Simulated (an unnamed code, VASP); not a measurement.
# One calculation of HfPb5O2, two programs

File INCAR:

```
SYSTEM = HfPb5O2
  PREC = Accurate
  ENCUT = 600
  EDIFF = 1E-7
  ISMEAR = 0
  SIGMA = 0.2
  LREAL = .False.
  LASPH = .True.
  NELM = 120
  ALGO = Normal
  ISIF = 3
  LWAVE = .False.
  LCHARG = .False.
  GGA = PE
  IBRION = 2
  NSW = 36
  EDIFFG = -0.08
  GGA_COMPAT = .False.
  NELMIN = 4
```

File KPOINTS:

```
Automatic mesh
0
Gamma
  5 5 2
  0 0 0
```

File POSCAR:

```
HfPb5O2
1.0
    3.5500000000      0.0000000000      0.0000000000
    0.0000000000      3.5500000000      0.0000000000
    0.0000000000      0.0000000000     14.5000000000
Hf Pb O
1 5 2
Direct
    0.0000000000      0.0000000000      0.0000000000
    0.5000000000      0.5000000000      0.1750000000
    0.5000000000      0.5000000000      0.8250000000
    0.0000000000      0.0000000000      0.6600000000
    0.5000000000      0.5000000000      0.5000000000
    0.0000000000      0.0000000000      0.3400000000
    0.5000000000      0.0000000000      0.9240000000
    0.0000000000      0.5000000000      0.0760000000
```

Input for the unnamed code:

```yaml
crystal:
  lattice:
    - [3.55, 0.0, 0.0]
    - [0.0, 3.55, 0.0]
    - [0.0, 0.0, 14.5]
  atoms:
    - { symbol: Hf, position: [0.0, 0.0, 0.0] }
    - { symbol: Pb, position: [0.5, 0.5, 0.175] }
    - { symbol: Pb, position: [0.5, 0.5, 0.825] }
    - { symbol: Pb, position: [0.0, 0.0, 0.66] }
    - { symbol: Pb, position: [0.5, 0.5, 0.5] }
    - { symbol: Pb, position: [0.0, 0.0, 0.34] }
    - { symbol: O, position: [0.5, 0.0, 0.924] }
    - { symbol: O, position: [0.0, 0.5, 0.076] }
basis:
  ecutwfc: 420
kpoints:
  mp_grid: { grid: [5, 5, 2] }
hamiltonian:
  xc: pbe
scf:
  occupations: { method: gaussian, width: 0.2 }
  lower_state_search: "off"
output:
  forces: true
  stress: true
  eigenvalues: true
relax:
  adjacent_minimum: "off"
  f_tol: 0.08
  max_steps: 16
  cell: { stress_tol: 0.8 }
```

Alike in both runs: task relaxation of cell and atoms; functional PBE; k mesh 5 × 5 × 2; occupations gaussian, width 0.2 eV; no spin polarisation.

|  | VASP | unnamed code |
| --- | --- | --- |
| version | VASP 6.6.1 | unnamed code |
| potentials or method | VASP PAW PBE potentials, release 64 (Hf_pv, Pb_d, O), cutoff 600 eV | scalar-relativistic, plane waves, PAW |
| valence electrons in the cell | 92 | 108 |

The unnamed code gave:

| Property | Result |
| --- | --- |
| gap on the k mesh at the Fermi level, each at its own relaxed structure (eV) | none |
| relaxed volume (Å³/atom) | 28.14 |
| relaxed cell length with the largest relative difference (Å) | 3.477 |

Q: What did VASP give for the same quantities?

A: gap on the k mesh at the Fermi level, each at its own relaxed structure (eV): none; relaxed volume (Å³/atom): 27.52; relaxed cell length with the largest relative difference (Å): 3.442.

A gap of «none» marks a metal or a gap that the smearing closes. VASP's potentials hold 92 valence electrons a cell and the unnamed code's 108, so a difference there can come from the potentials and not from the codes.

Spin-orbit coupling is off throughout. Noted on VASP's run: the volume moved by over 15 %.

Time and hardware:

- unnamed code: 292 s of wall time on 1 thread of an AMD EPYC 7R43 (Zen 3), started by `dft run input.yaml --threads 1 --pin off --max-ram 2560MiB --backend cpu --events-out ev --progress --plain --runs-dir out`.

Each time is that of a single run on a shared host, so it is rough. The unnamed code's time covers its whole relaxation, of 12 steps. The unnamed code was a development build. These times show the scale of the cost.
